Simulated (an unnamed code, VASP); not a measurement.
Ti3Al: VASP beside the unnamed code

Contents of INCAR:

```
SYSTEM = Ti3Al
  PREC = Accurate
  ENCUT = 520
  EDIFF = 1E-6
  ISMEAR = 0
  SIGMA = 0.15
  LREAL = .False.
  LASPH = .True.
  NELM = 100
  ALGO = Fast
  ISIF = 2
  LWAVE = .False.
  LCHARG = .False.
  GGA = PE
  NBANDS = 28
```

Contents of KPOINTS:

```
regular mesh
0
Gamma
  15 15 6
  0 0 0
```

Contents of POSCAR:

```
Ti3Al
1.0
    2.9297375378      0.0000000000      0.0000000000
   -1.4648687689      2.5372271341      0.0000000000
    0.0000000000      0.0000000000      9.2315308735
Ti Al
3 1
Direct
    0.6948072048      0.4665496290      0.0000000000
    0.3244483011      0.6246052435      0.7504575700
    0.3244483011      0.6246052435      0.2495424300
    0.6482687735      0.2462383685      0.5000000000
```

Input for the unnamed code:

```yaml
crystal:
  lattice:
    - [2.9297375378, 0.0, 0.0]
    - [-1.4648687689, 2.5372271341, 0.0]
    - [0.0, 0.0, 9.2315308735]
  atoms:
    - { symbol: Ti, position: [0.6948072048, 0.466549629, 0.0] }
    - { symbol: Ti, position: [0.3244483011, 0.6246052435, 0.75045757] }
    - { symbol: Ti, position: [0.3244483011, 0.6246052435, 0.24954243] }
    - { symbol: Al, position: [0.6482687735, 0.2462383685, 0.5] }
basis:
  ecutwfc: 520.0
kpoints:
  mp_grid: { grid: [15, 15, 6] }
hamiltonian:
  xc: pbe
  pseudopotentials: { kind: paw, paw: { folder: soft_1 } }
scf:
  occupations: { method: gaussian, width: 0.15 }
output:
  forces: true
  stress: true
  eigenvalues: true
```

Change from the starting cell: mode 4 frozen in at -0.113 Å and mode 5 at +0.338 Å (largest displacements).

Alike in both runs: task single point; functional PBE; k mesh 15 × 15 × 6; occupations gaussian, width 0.15 eV; no spin polarisation.

|  | VASP | unnamed code |
| --- | --- | --- |
| version | VASP 6.6.1 | unnamed code |
| potentials or method | VASP PAW PBE potentials, release 64 (Ti_sv, Al) | scalar-relativistic, plane waves, PAW |
| plane-wave cutoff (eV) | 520 | 520 |
| valence electrons in the cell | 39 | 39 |

|  | VASP | unnamed code | unnamed code less VASP |
| --- | --- | --- | --- |
| gap on the k mesh at the Fermi level (eV) | none | none | - |
| pressure (GPa) | -0.3 | -0.2 | +0.11 |
| traceless stress, the component that is largest in VASP (GPa) | -1.61 | -1.62 | -0.005 |
| rms of the force components (eV/Å) | 0.181 | 0.181 | +0.0001 |

Atom by atom the forces differ by 0.003 eV/Å (rms over components). A gap of «none» marks a metal or a gap that the smearing closes.

Time and hardware:

- unnamed code: 72 s of wall time on 2 threads of an Arm Neoverse N1, started by `dft run input.yaml --threads 2 --pin off --max-ram 4096MiB --backend cpu --events-out ev --progress --plain --runs-dir out`.

Each time is that of a single run on a shared host, so it is rough. A run may also have computed things that aren't shown. The unnamed code was a development build. These times show the scale of the cost.
